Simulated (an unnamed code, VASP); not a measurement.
## One calculation of Ga2O3, two programs

The input INCAR:

```
PREC = Accurate ; ENCUT = 520
EDIFF = 1E-6 ; ISMEAR = 0
SIGMA = 0.01 ; LREAL = False
LASPH = True ; NELM = 60
ALGO = Normal ; ISIF = 2
LWAVE = False ; LCHARG = True
GGA = CA ; LELF = True
LVHAR = True ; NBANDS = 30
```

File KPOINTS:

```
regular mesh
0
Gamma
  12 12 4
```

POSCAR

```
Ga2O3
1.0
    2.9909457806      0.0000000000      0.0000000000
   -1.4954728903      2.5902350273      0.0000000000
    0.0000000000      0.0000000000      6.8458074855
Ga O
2 3
Direct
    0.3333333333      0.6666666667      0.2039192948
    0.6666666667      0.3333333333      0.7960807052
    0.0000000000      0.0000000000      0.0000000000
    0.3333333333      0.6666666667      0.6915990720
    0.6666666667      0.3333333333      0.3084009280
```

Input for the unnamed code:

```yaml
crystal:
  lattice:
    - [2.9909457806, 0.0, 0.0]
    - [-1.4954728903, 2.5902350273, 0.0]
    - [0.0, 0.0, 6.8458074855]
  atoms:
    - { symbol: Ga, position: [0.3333333333, 0.6666666667, 0.2039192948] }
    - { symbol: Ga, position: [0.6666666667, 0.3333333333, 0.7960807052] }
    - { symbol: O, position: [0.0, 0.0, 0.0] }
    - { symbol: O, position: [0.3333333333, 0.6666666667, 0.691599072] }
    - { symbol: O, position: [0.6666666667, 0.3333333333, 0.308400928] }
kpoints:
  mp_grid: { grid: [12, 12, 4] }
  band_path:
    path:
      - [0.0, 0.0, 0.0]
      - [0.5, 0.0, 0.0]
      - [0.3333333333, 0.3333333333, 0.0]
      - [0.0, 0.0, 0.5]
      - [0.5, 0.0, 0.5]
      - [0.3333333333, 0.3333333333, 0.5]
    npoints: 1
hamiltonian:
  xc: lda
scf:
  occupations: { method: fixed }
  n_extra_bands: 5
output:
  forces: true
  stress: true
  eigenvalues: true
  write_density: true
  write_potential: true
  elf: true
  volumetric_format: npy
```

Alike in both runs: task single point; functional LDA; k mesh 12 × 12 × 4; no spin polarisation.

|  | VASP | unnamed code |
| --- | --- | --- |
| version | VASP 6.6.1 | unnamed code |
| potentials or method | VASP PAW LDA potentials, release 64 (Ga_d, O) | plane waves, PAW |
| plane-wave cutoff (eV) | 520 | 420 |
| occupations | gaussian, width 0.01 eV | fixed |
| valence electrons in the cell | 44 | 44 |

The unnamed code gave:

- gap on the k mesh at the Fermi level (eV): 2.40
- pressure (GPa): -4.7
- traceless stress, the component that is largest in VASP (GPa): 0.84
- rms of the force components (eV/Å): 0.054

**Question.** Estimate VASP's values.

**Answer.** gap on the k mesh at the Fermi level (eV): 2.39; pressure (GPa): -3.1; traceless stress, the component that is largest in VASP (GPa): -0.10; rms of the force components (eV/Å): 0.030.

LDA's correlation is that of Perdew and Zunger in VASP and of Perdew and Wang (1992) in the unnamed code. Atom by atom the forces differ by 0.033 eV/Å (rms over components).

Run times:

|  | unnamed code | VASP |
| --- | --- | --- |
| wall time | 2.4 s | not given |
| run on | 2 threads | 1 core |
| processor | AMD EPYC 7R13 (Zen 3) | Intel Xeon Platinum 8259CL (Skylake/Cascade Lake) |
| launch command | `dft run input.yaml --threads 2 --pin off --max-ram 20275MiB --backend cpu --events-out ev --progress --plain --runs-dir out` | `mpirun -np 1 vasp_std > vasp.out` |

Each time is that of a single run on a shared host, so it is rough. A run may also have computed things that aren't shown. The unnamed code was a development build. These times show the scale of the cost.
